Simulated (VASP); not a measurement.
The system is SiO2.

```
Si O
1.0
     5.22953   -0.02149   -0.05970
    -2.63337    4.44504    0.08109
    -0.06531    0.06472    5.51470
Si O
3 6
Cartesian
  3.9155 2.1674 4.6513
  1.2894 2.2050 0.9614
  2.4755 0.0682 2.7407
  2.6442 2.6287 -0.0992
  -0.0424 1.9329 -0.0828
  3.5356 0.8901 3.6129
  -1.0126 3.4600 3.9362
  1.4011 1.0702 1.7632
  1.1792 3.4768 1.8436
```

- Program: VASP 6.6.1
- Task: relaxation of cell and atoms
- Functional: PBE
- Potentials or basis: VASP PAW PBE potentials, release 64 (Si, O)
- Cutoff: 600 eV
- k mesh: 3 × 3 × 4
- Occupations: gaussian, width 0.1 eV
- Spin: no spin polarisation

At the start: pressure 9.2 GPa; volume 14.21 Å³/atom.

Question: How do energy, volume and symmetry change on relaxing?

Answer: Over 31 steps the energy falls by 571.8 meV/atom and the volume is 14.00 Å³/atom (-1.5 %); space group P6_422 (No. 181, to 0.05 Å).

The path:
```csv
step,energy change (eV),largest force (eV/Å),pressure (GPa),volume (Å³)
1,0.0000,17.3071,9.19,127.85
2,25.6474,42.5673,72.72,142.42
3,-2.9409,7.8335,-3.29,131.55
4,-3.4679,5.3834,-4.49,130.80
5,-3.7426,5.2023,-4.37,129.74
6,-3.7445,5.1025,-4.48,129.83
7,-3.4899,10.3645,4.89,124.52
8,-4.5222,3.8044,-3.24,127.19
9,-4.2627,7.6532,7.68,121.48
10,-4.8826,2.1008,0.35,124.46
11,-4.9709,2.0602,2.02,123.94
12,-5.0094,1.0367,1.24,124.12
13,-5.0949,0.6639,0.46,125.10
14,-5.0983,0.7993,0.29,125.34
15,-5.1202,0.7875,-0.57,126.35
16,-5.1314,0.3489,-0.29,125.97
17,-5.1378,0.3961,0.03,125.88
18,-5.1384,0.2340,-0.04,125.90
19,-5.1412,0.2296,0.16,125.83
20,-5.1412,0.2234,0.16,125.83
21,-5.1438,0.1398,0.10,125.92
22,-5.1441,0.2110,0.09,125.96
23,-5.1454,0.1158,-0.08,126.10
24,-5.1454,0.0819,-0.04,126.07
25,-5.1457,0.0483,-0.04,126.06
26,-5.1457,0.0473,-0.04,126.06
27,-5.1459,0.0418,-0.01,126.02
28,-5.1459,0.0489,0.02,126.00
29,-5.1461,0.0350,0.02,125.98
30,-5.1461,0.0450,0.02,125.97
31,-5.1462,0.0129,0.00,125.97
```

Final structure:
```cif
data_structure
_symmetry_space_group_name_H-M 'P 1'
_symmetry_Int_Tables_number 1
_cell_length_a 5.1017
_cell_length_b 5.1052
_cell_length_c 5.5864
_cell_angle_alpha 90.036
_cell_angle_beta 89.885
_cell_angle_gamma 120.026
_cell_volume 125.97
loop_
_atom_site_label
_atom_site_type_symbol
_atom_site_fract_x
_atom_site_fract_y
_atom_site_fract_z
_atom_site_occupancy
Si1 Si 0.00018 0.49890 0.83331 1
Si2 Si 0.49933 0.50001 0.16685 1
Si3 Si 0.50040 0.00090 0.49983 1
O1 O 0.79086 0.58162 0.99981 1
O2 O 0.20685 0.41446 0.00065 1
O3 O 0.79360 0.20832 0.66521 1
O4 O 0.20965 0.79177 0.66774 1
O5 O 0.41554 0.20998 0.33577 1
O6 O 0.58360 0.79405 0.33082 1
```

Caveat: the k points lie up to 0.47 Å⁻¹ apart in the final cell.

Timing: the PBE cell relaxation behind this (9 atoms in its input) took 12 min (wall time) on one MPI rank of Intel Xeon 6975P-C (Granite Rapids). Launch command: `mpirun -np 1 vasp_std > vasp.out`. The host was shared, so the time is rough.
